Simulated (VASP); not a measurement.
A run of VASP 6.6.1 is set up as follows.

The input INCAR:

```
SYSTEM = SnMo2
  ALGO = Fast
  EDIFF = 1E-6
  ENCUT = 520
  GGA = PE
  ISIF = 2
  ISMEAR = 0
  LASPH = .True.
  LCHARG = .False.
  LREAL = .False.
  LWAVE = .False.
  NBANDS = 28
  NELM = 60
  PREC = Accurate
  SIGMA = 0.1
```

The input KPOINTS:

```
k-points
0
Gamma
  20 20 20
  0 0 0
```

Contents of POSCAR:

```
SnMo2
1.0
   -1.6538814401      1.6538814401      4.7470129649
    1.6538814401     -1.6538814401      4.7470129649
    1.6538814401      1.6538814401     -4.7470129649
Sn Mo
1 2
Direct
    0.0000000000      0.0000000000      0.0000000000
    0.6780902144      0.6780902144      0.0000000000
    0.3219097856      0.3219097856      0.0000000000
```

Potentials or basis: VASP PAW PBE potentials, release 64 (Sn_d, Mo_sv).

Launch:

```sh
$ cat potpaw_PBE.64/Sn_d/POTCAR potpaw_PBE.64/Mo_sv/POTCAR > POTCAR
$ mpirun -np 1 vasp_std > vasp.out
```

Q: What does it give for the band gap on the k mesh?

A: Zero (bands 21 and 22 overlap by 1.23 eV).

Q: Estimate the pressure.

A: 0.3 GPa.

Q: What does it give for the largest force?

A: 0.011 eV/Å.

Forces in eV/Å, atoms in the order of the input:
```
Sn   0.000  0.000  0.000
Mo   0.000  0.000 -0.011
Mo   0.000  0.000  0.011
```

Caveat: spin-orbit coupling is left out, which moves the levels of the heavy elements.

The PBE single point behind this (3 atoms in its input) took 56 min of wall time on one MPI rank of Intel Xeon 8259CL. The host was shared with other jobs, which can slow a run.
